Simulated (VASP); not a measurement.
# Fe (Im-3m) in VASP: single point with LDA

Aim: the single point of Fe with LDA.

Program: VASP 6.6.1. These are calculated values, not measurements. Logs are shortened: lines on timing, memory, paths and dates and some standing lists are left out, and cuts for length are marked.

### 1 The cell of the first run

Symmetry: Im-3m, No. 229, cubic system. Conventional cell: a = 2.751 Å, b = 2.751 Å, c = 2.751 Å, α = 90.00°, β = 90.00°, γ = 90.00°. Within 3.1 Å of Fe (site symmetry m-3m) lie 14 Fe at 2.38 to 2.75 Å.

### 2 Single point, LDA, collinear spin, ferromagnetic start (10.41 Å³/atom)

File POSCAR:

```
Fe
1.0
   -1.3757097536      1.3757097536      1.3757097536
    1.3757097536     -1.3757097536      1.3757097536
    1.3757097536      1.3757097536     -1.3757097536
Fe
1
Direct
    0.0000000000      0.0000000000      0.0000000000
```

File INCAR.step1:

```
SYSTEM = Fe
PREC     = Accurate       ! precision mode
ENCUT    = 520            ! plane-wave cutoff, eV
EDIFF    = 1E-6           ! SCF threshold, eV
ISMEAR   = -1             ! smearing method
SIGMA    = 0.05           ! smearing width, eV
LREAL    = .FALSE.        ! projectors in reciprocal space
LASPH    = .TRUE.         ! aspherical terms in the spheres
NELM     = 150            ! most SCF steps
ALGO     = Normal         ! electronic algorithm
ISIF     = 2              ! what is computed and relaxed
LWAVE    = .FALSE.        ! write WAVECAR
LCHARG   = .TRUE.         ! write CHGCAR
ISPIN    = 2              ! spin polarisation
MAGMOM   = 2.5            ! initial moments
LMAXMIX  = 4              ! l up to which the mixer works
NBANDS   = 14             ! bands
```

File KPOINTS.step1:

```
regular mesh
0
G
  21 21 21
  0 0 0
```

File INCAR.step2:

```
SYSTEM = Fe
PREC     = Accurate       ! precision mode
ENCUT    = 520            ! plane-wave cutoff, eV
EDIFF    = 1E-6           ! SCF threshold, eV
ISMEAR   = -5             ! smearing method
SIGMA    = 0.05           ! smearing width, eV
LREAL    = .FALSE.        ! projectors in reciprocal space
LASPH    = .TRUE.         ! aspherical terms in the spheres
NELM     = 150            ! most SCF steps
ALGO     = Normal         ! electronic algorithm
ISIF     = 2              ! what is computed and relaxed
LWAVE    = .FALSE.        ! write WAVECAR
LCHARG   = .FALSE.        ! write CHGCAR
ISPIN    = 2              ! spin polarisation
MAGMOM   = 2.5            ! initial moments
LORBIT   = 11             ! projections on sites
LMAXMIX  = 4              ! l up to which the mixer works
NEDOS    = 1001           ! points of the DOS
ICHARG   = 11             ! starting density
```

File KPOINTS.step2:

```
regular mesh
0
G
  32 32 32
  0 0 0
```

Potentials or basis: VASP PAW LDA potentials, release 64 (Fe).

Launch:

```bash
> cat potpaw_LDA.64/Fe/POTCAR > POTCAR
> cp INCAR.step1 INCAR
> cp KPOINTS.step1 KPOINTS
> mpirun -np 1 vasp_std > vasp.out
> cp INCAR.step2 INCAR
> cp KPOINTS.step2 KPOINTS
> mpirun -np 1 vasp_std > vasp.out
```

OUTCAR:

```text
SYSTEM = Fe
   PREC = Accurate
   ENCUT = 520
   EDIFF = 1E-6
   ISMEAR = -5
   LREAL = .FALSE.
   LASPH = .TRUE.
   NELM = 150
   ISIF = 2
   ISPIN = 2
   LORBIT = 11
   ICHARG = 11

 ion  position               nearest neighbor table
   1  0.000  0.000  0.000-

  LATTYP: Found a body centered cubic cell.
 ALAT       =     2.7514195072

  Lattice vectors:

 A1 = (  -1.3757097536,   1.3757097536,   1.3757097536)
 A2 = (   1.3757097536,  -1.3757097536,   1.3757097536)
 A3 = (   1.3757097536,   1.3757097536,  -1.3757097536)

Analysis of symmetry for initial positions (statically):
=====================================================================
 Subroutine PRICEL returns:
 Original cell was already a primitive cell.

 Routine SETGRP: Setting up the symmetry group for a
 body centered cubic supercell.

 Subroutine GETGRP returns: Found 48 space group operations
 (whereof 48 operations were pure point group operations)
 out of a pool of 48 trial point group operations.

The static configuration has the point symmetry O_h .

Analysis of symmetry for dynamics (positions and initial velocities):
=====================================================================
 Subroutine PRICEL returns:
 Original cell was already a primitive cell.

 Routine SETGRP: Setting up the symmetry group for a
 body centered cubic supercell.

 Subroutine GETGRP returns: Found 48 space group operations
 (whereof 48 operations were pure point group operations)
 out of a pool of 48 trial point group operations.

The dynamic configuration has the point symmetry O_h .

Analysis of structural, dynamic, and magnetic symmetry:
=====================================================================
 Subroutine PRICEL returns:
 Original cell was already a primitive cell.

 Routine SETGRP: Setting up the symmetry group for a
 body centered cubic supercell.

 Subroutine GETGRP returns: Found 48 space group operations
 (whereof 48 operations were pure point group operations)
 out of a pool of 48 trial point group operations.

The overall configuration has the point symmetry O_h .

 Subroutine INISYM returns: Found 48 space group operations
 (whereof 48 operations are pure point group operations),
 and found     1 'primitive' translations

----------------------------------------------------------------------------------------

                                     Primitive cell

  volume of cell :      10.4145
[... 112 lines left out ...]
  Thomas-Fermi vector in A             =   2.610956
   LORBIT       =     11    0 simple, 1 ext, 2 COOP (PROOUT), +10 PAW based schemes
   GGA     = CA    functional components
   LHFCALC =     F    Hartree Fock is set to
   AEXX    =    0.0000 exact exchange contribution
   IVDW    =     0    specifies the selected vdW correction
   LEPSILON=     F    determine dielectric tensor
   LRPA    =     F    only Hartree local field effects (RPA)
 spin polarized calculation
 Fermi weights with tetrahedron method with Bloechl corrections
  energy-cutoff  :      520.00
  volume of cell :       10.41
 maximum number of plane-waves:       321
 NGX is ok and might be reduce to    18

 number of electron       7.9999993 magnetization       1.9715215

 Free energy of the ion-electron system (eV)
  ---------------------------------------------------
  ext. energy  EPLUGINS =         0.00000000
  ---------------------------------------------------
  free energy    TOTEN  =        -9.22400474 eV

  energy without entropy =       -9.22400474  energy(sigma->0) =       -9.22400474

 E-fermi :   6.7017     XC(G=0): -13.9140

 val. band max:        6.7492027812   @ k =  -0.4375   0.4375   0.0312
 cond. band min:       6.6755180582   @ k =  -0.4062  -0.4375   0.2500
 fundamental gap:     -0.0736847229
 Fermi energy:         6.7016550767

 spin component 1

 k-point     1 :       0.0000    0.0000    0.0000
  band No.  band energies     occupation
      1      -2.3971      1.00000
      2       4.1983      1.00000
      3       4.1983      1.00000
      4       4.1983      1.00000
      5       5.7444      1.00000
      6       5.7444      1.00000
      7      32.3568      0.00000
      8      32.3568      0.00000
      9      32.3568      0.00000
[... 265 lines left out ...]
 k-point    24 :       0.2187    0.0312    0.0000
  band No.  band energies     occupation
      1      -0.2125      1.00000
      2       3.6049      1.00000
      3       4.0082      1.00000
      4       5.4777      1.00000
      5       5.5096      1.00000
      6       5.8308      1.00000
      7      24.1339      0.00000
      8      28.7570      0.00000
      9      31.7398      0.00000

 [... further k-points ...]

 spin component 2

 k-point     1 :       0.0000    0.0000    0.0000
  band No.  band energies     occupation
      1      -2.0169      1.00000
      2       5.7970      1.00000
      3       5.7970      1.00000
      4       5.7970      1.00000
      5       7.8572      0.00000
      6       7.8573      0.00000
      7      32.5361      0.00000
      8      32.5361      0.00000
      9      32.5361      0.00000
[... 265 lines left out ...]
 k-point    24 :       0.2187    0.0312    0.0000
  band No.  band energies     occupation
      1       0.2275      1.00000
      2       5.1269      1.00000
      3       5.4955      1.00000
      4       7.1804     -0.00002
      5       7.4963      0.00000
      6       7.9559      0.00000
      7      24.8719      0.00000
      8      29.1625      0.00000
      9      32.3359      0.00000

 [... further k-points ...]
[... 5 lines left out ...]
  --------------------------------------------------------------------------------------
  -------------------------------------------------------------------------------------
  Total       -0.1414590     -0.1414590     -0.1414590     -0.0000000     -0.0000000      0.0000000
  in kB      -21.7621035    -21.7621035    -21.7621035     -0.0000000     -0.0000000      0.0000000
  external PRESSURE =     -21.7621035 kB  Pullay stress =       0.0000000 kB

 VOLUME and BASIS-vectors are now :
 -----------------------------------------------------------------------------
  energy-cutoff  :      520.00
  volume of cell :       10.41
      direct lattice vectors                 reciprocal lattice vectors
    -1.375709754  1.375709754  1.375709754     0.000000000  0.363448757  0.363448757
     1.375709754 -1.375709754  1.375709754     0.363448757  0.000000000  0.363448757
     1.375709754  1.375709754 -1.375709754     0.363448757  0.363448757  0.000000000

 POSITION                                       TOTAL-FORCE (eV/Angst)
 -----------------------------------------------------------------------------------
      0.00000      0.00000      0.00000         0.000000     -0.000000     -0.000000
 -----------------------------------------------------------------------------------
    total drift:                               -0.000000     -0.000000     -0.000000

  FREE ENERGIE OF THE ION-ELECTRON SYSTEM (eV)
  ---------------------------------------------------
  free  energy   TOTEN  =        -9.2240047446 eV

  energy  without entropy=       -9.2240047446  energy(sigma->0) =       -9.22400474

 total charge

# of ion       s       p       d       tot
------------------------------------------
    1        0.527   0.616   6.330   7.473

 magnetization (x)

# of ion       s       p       d       tot
------------------------------------------
    1       -0.009  -0.033   1.980   1.938
```

OUTCAR.step1:

```text
SYSTEM = Fe
   PREC = Accurate
   ENCUT = 520
   EDIFF = 1E-6
   ISMEAR = -1
   LREAL = .FALSE.
[... 1054 lines left out ...]
 -----------------------------------------------------------------------------------
      0.00000      0.00000      0.00000        -0.000000     -0.000000     -0.000000
 -----------------------------------------------------------------------------------
    total drift:                                0.000000     -0.000000      0.000000

  FREE ENERGIE OF THE ION-ELECTRON SYSTEM (eV)
  ---------------------------------------------------
  free  energy   TOTEN  =        -9.2286878449 eV

  energy  without entropy=       -9.2205395797  energy(sigma->0) =       -9.22461371
```

OSZICAR.step1:

```text
N       E                     dE             d eps       ncg     rms          rms(c)
DAV:   1     0.201263477987E+02    0.20126E+02   -0.38205E+03 17918   0.733E+02
DAV:   2    -0.950785470612E+01   -0.29634E+02   -0.27353E+02 17498   0.131E+02
DAV:   3    -0.103696127930E+02   -0.86176E+00   -0.85275E+00 19358   0.230E+01
DAV:   4    -0.103724208179E+02   -0.28080E-02   -0.28078E-02 18758   0.118E+00
DAV:   5    -0.103724344806E+02   -0.13663E-04   -0.13662E-04 19544   0.840E-02    0.128E+01
DAV:   6    -0.931015910063E+01    0.10623E+01   -0.90049E+00 21242   0.380E+01    0.460E+00
DAV:   7    -0.924886202493E+01    0.61297E-01   -0.43573E-01 20018   0.837E+00    0.299E+00
DAV:   8    -0.923794678040E+01    0.10915E-01   -0.40953E-03 18702   0.388E-01    0.133E+00
DAV:   9    -0.922877629635E+01    0.91705E-02   -0.51148E-03 21624   0.380E-01    0.283E-01
DAV:  10    -0.922866250621E+01    0.11379E-03   -0.17712E-04 20032   0.151E-01    0.612E-02
DAV:  11    -0.922868447421E+01   -0.21968E-04   -0.61064E-05 19868   0.742E-02    0.259E-02
DAV:  12    -0.922868679005E+01   -0.23158E-05   -0.18810E-06 13202   0.161E-02    0.965E-03
DAV:  13    -0.922868790961E+01   -0.11196E-05   -0.88324E-07 11552   0.814E-03    0.630E-03
DAV:  14    -0.922868784493E+01    0.64678E-07   -0.16198E-07  8596   0.409E-03
   1 F= -.92286878E+01 E0= -.92246137E+01  d E =-.814827E-02  mag=     1.9715
```

It took 88 s on 1 thread of AMD EPYC 9R45 (Zen 5), shared host; peak memory 0.34 GiB.

What came out:

```
Net moment                                            : 1.97 μB per cell
Site moments                                          : Fe +1.94 μB
Valence electrons inside the program's atomic spheres : Fe 7.47
```
